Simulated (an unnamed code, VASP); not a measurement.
**Two plane-wave programs on TiTe2**

```xyz
3
Lattice="3.7770 0.0000 0.0000 -1.8885 3.2710 0.0000 0.0000 0.0000 6.4980" Properties=species:S:1:pos:R:3 pbc="T T T"
Te    0.0000    2.1807    4.7903
Te    1.8885    1.0903    1.7077
Ti    0.0000    0.0000    0.0000
```

Alike in both runs: task relaxation of cell and atoms; functional RPBE; dispersion D3(BJ); k mesh 8 × 8 × 4; occupations fermi-dirac, width 0.05 eV; no spin polarisation.

|  | VASP | unnamed code |
| --- | --- | --- |
| version | VASP 6.6.1 | unnamed code |
| potentials or method | VASP PAW PBE potentials, release 64 (Te, Ti_sv) | unnamed-code PAW |
| plane-wave cutoff (eV) | 600 | 420 |
| valence electrons in the cell | 24 | 44 |

```csv
,VASP,unnamed code,unnamed code less VASP
relaxed volume (Å³/atom),18.14,18.17,+0.035
relaxed length of the cell vector where the two differ most in proportion (Å),3.237,3.239,+0.0022
```

VASP's potentials were made for PBE, not for RPBE. VASP's potentials hold 24 valence electrons a cell and the unnamed code's 44, so a difference there can come from the potentials and not from the codes.

Spin-orbit coupling is off throughout. Noted on VASP's run: the volume moved by over 15 %. Noted on the unnamed code's run: the volume moved by over 15 %; the plane-wave basis is chosen anew once the cell has moved, so the energies of steps on either side of that aren't comparable.

Time and hardware:

|  | VASP | unnamed code |
| --- | --- | --- |
| wall time | not given | 5.1 s |
| run on | 1 core | 2 threads |
| processor | Intel Xeon 6975P-C (Granite Rapids) | AMD EPYC 9R45 (Zen 5) |
| launch command | `mpirun -np 1 vasp_std > vasp.out` | `dft run input.yaml --threads 2 --pin off --max-ram 5632MiB --backend cpu --events-out ev --progress --plain --runs-dir out` |

Each time is that of a single run on a shared host, so it is rough. The unnamed code's time covers its whole relaxation, of 8 steps. The unnamed code was a development build. These times show the scale of the cost.
